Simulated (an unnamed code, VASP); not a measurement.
LuBe3 in VASP and in the unnamed code

```
CELL_PARAMETERS angstrom
3.84082 0.00000 0.00000
0.00000 3.84082 0.00000
0.00000 0.00000 3.84082
ATOMIC_POSITIONS crystal
Lu 0.00000 0.00000 0.00000
Be 0.00000 0.50000 0.50000
Be 0.50000 0.00000 0.50000
Be 0.50000 0.50000 0.00000
```

Change from the starting cell: species swapped into the YPd3 type (Pm-3m, No. 221).

Alike in both runs: task relaxation of cell and atoms; functional PBE; k mesh 12 × 12 × 12; occupations gaussian, width 0.1 eV; no spin polarisation.

|  | VASP | unnamed code |
| --- | --- | --- |
| version | VASP 6.6.1 | unnamed code |
| potentials or method | VASP PAW PBE potentials, release 64 (Lu, Be) | scalar-relativistic, plane waves, PAW |
| plane-wave cutoff (eV) | 600 | 420 |
| valence electrons in the cell | 31 | 31 |

The unnamed code gave:

```
gap on the k mesh at the Fermi level, each at its own relaxed structure (eV)  : none
relaxed volume (Å³/atom)                                                      : 14.13
relaxed length of the cell vector where the two differ most in proportion (Å) : 3.838
```

Task: Which values does VASP return?

Result: gap on the k mesh at the Fermi level, each at its own relaxed structure (eV): none; relaxed volume (Å³/atom): 14.18; relaxed length of the cell vector where the two differ most in proportion (Å): 3.842.

A gap of «none» marks a metal or a gap that the smearing closes.

Neither program's run includes spin-orbit coupling.

Cost of the runs:

- unnamed code: 22 s of wall time on 1 thread of an Arm Neoverse V2, started by `dft run input.yaml --threads 1 --pin off --max-ram 2560MiB --backend cpu --events-out ev --progress --plain --runs-dir out`.

Each time is that of a single run on a host shared with other jobs, which can slow it. The unnamed code's time covers its whole relaxation, of 4 steps. The unnamed code was a development build. These times show the scale of the cost.
